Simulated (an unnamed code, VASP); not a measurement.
# Si: VASP beside the unnamed code

```
Si
1.0
     3.97922    0.00000    0.00000
    -1.98961    3.13860    0.00000
     0.00000    0.00000    6.28869
Si
4
Cartesian
  0.0000 2.0924 0.3964
  1.9896 1.0462 3.5408
  0.0000 2.0924 2.7479
  1.9896 1.0462 5.8923
```

Change from the starting cell: engineering shear strain xy +0.0000, strain +e along x and -e along y +0.0467.

Alike in both runs: task single point; functional LDA; k mesh 12 × 12 × 6; occupations gaussian, width 0.03 eV; no spin polarisation.

```csv
,VASP,unnamed code
version,VASP 6.6.1,unnamed code
potentials or method,"VASP PAW LDA potentials, release 64 (Si), cutoff 520 eV","scalar-relativistic, plane waves, PAW"
valence electrons in the cell,16,16
```

```tsv
	VASP	unnamed code	unnamed code less VASP
gap on the k mesh at the Fermi level (eV)	none	none	-
pressure (GPa)	0.7	0.7	-0.05
traceless stress, the component that is largest in VASP (GPa)	8.78	8.75	-0.029
rms of the force components (eV/Å)	0.553	0.552	-0.0008
```

LDA's correlation is that of Perdew and Zunger in VASP and of Perdew and Wang (1992) in the unnamed code. Atom by atom the forces differ by 0.001 eV/Å (rms over components). A gap of «none» marks a metal or a gap that the smearing closes.

How long it took:

|  | VASP | unnamed code |
| --- | --- | --- |
| wall time | not given | 8.5 s |
| run on | 1 core | 2 threads |
| processor | Intel Xeon Platinum 8488C (Sapphire Rapids) | Arm Neoverse N1 |
| launch command | `mpirun -np 1 vasp_std > vasp.out` | `dft run input.yaml --threads 2 --pin off --max-ram 4096MiB --backend cpu --events-out ev --progress --plain --runs-dir out` |

Each run was timed once on a host shared with other jobs, which can slow it. A run may also have computed things that aren't shown. The unnamed code was a development build.
